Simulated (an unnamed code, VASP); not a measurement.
**Two plane-wave programs on TiCo**

INCAR

```
SYSTEM = TiCo
  PREC = Accurate
  ENCUT = 520
  EDIFF = 1E-7
  ISMEAR = 0
  SIGMA = 0.05
  LREAL = .FALSE.
  LASPH = .TRUE.
  NELM = 150
  ALGO = Normal
  ISIF = 2
  LWAVE = .FALSE.
  LCHARG = .FALSE.
  ISPIN = 2
  MAGMOM = -0.02 0.98
  LORBIT = 11
  LMAXMIX = 4
  GGA = PE
  NBANDS = 22
```

Contents of KPOINTS:

```
Automatic mesh
0
G
  12 12 12
  0 0 0
```

Contents of POSCAR:

```
TiCo
1.0
    2.9861109900      0.0000000000      0.0000000000
    0.0000000000      2.9861109900      0.0000000000
    0.0000000000      0.0000000000      2.9861109900
Ti Co
1 1
Direct
    0.0334883735      0.0000000000      0.0000000000
    0.5000000000      0.5000000000      0.5000000000
```

Input for the unnamed code:

```yaml
crystal:
  lattice:
    - [2.98611099, 0.0, 0.0]
    - [0.0, 2.98611099, 0.0]
    - [0.0, 0.0, 2.98611099]
  atoms:
    - { symbol: Ti, position: [0.0334883735, 0.0, 0.0], spin: -0.02 }
    - { symbol: Co, position: [0.5, 0.5, 0.5], spin: 0.98 }
magnetization:
  spin_polarized: true
basis:
  ecutwfc: 420
  fft_grid_basis: typed
kpoints:
  mp_grid: { grid: [12, 12, 12] }
hamiltonian:
  xc: pbe
  pseudopotentials: { kind: paw }
scf:
  occupations: { method: gaussian, width: 0.05 }
output:
  forces: true
  stress: true
  eigenvalues: true
  bader: true
  write_density: true
  volumetric_format: npy
  populations: true
```

Alike in both runs: task single point; functional PBE; k mesh 12 × 12 × 12; occupations gaussian, width 0.05 eV; collinear spin.

```csv
,VASP,unnamed code
version,VASP 6.6.1,unnamed code
potentials or method,"VASP PAW PBE potentials, release 64 (Ti_sv, Co)","scalar-relativistic, plane waves, PAW"
plane-wave cutoff (eV),520,420
valence electrons in the cell,21,29
```

```tsv
	VASP	unnamed code	unnamed code less VASP
gap on the k mesh at the Fermi level (eV)	none	none	-
pressure (GPa)	-0.3	0.3	+0.60
traceless stress, the component that is largest in VASP (GPa)	-0.30	-0.26	+0.040
rms of the force components (eV/Å)	0.281	0.286	+0.0048
net moment per atom (μB)	0.43	0.45	+0.016
size of the moment on the site where the two differ most (μB)	0.92	0.97	+0.048
```

Site moments also hang on the region over which each program counts them. Atom by atom the forces differ by 0.005 eV/Å (rms over components). A gap of «none» marks a metal or a gap that the smearing closes. VASP's potentials hold 21 valence electrons a cell and the unnamed code's 29, so a difference there can come from the potentials and not from the codes.

Run times:

|  | unnamed code | VASP |
| --- | --- | --- |
| wall time | 42 s | not given |
| run on | 2 threads | 1 core |
| processor | Arm Neoverse N1 | Intel Xeon Platinum 8488C (Sapphire Rapids) |
| launch command | `dft run input.yaml --threads 2 --pin off --max-ram 4096MiB --backend cpu --events-out ev --progress --plain --runs-dir out` | `mpirun -np 1 vasp_std > vasp.out` |

Each time is that of a single run on a shared host, so it is rough. A time includes anything else that the run computed. The unnamed code was a development build.
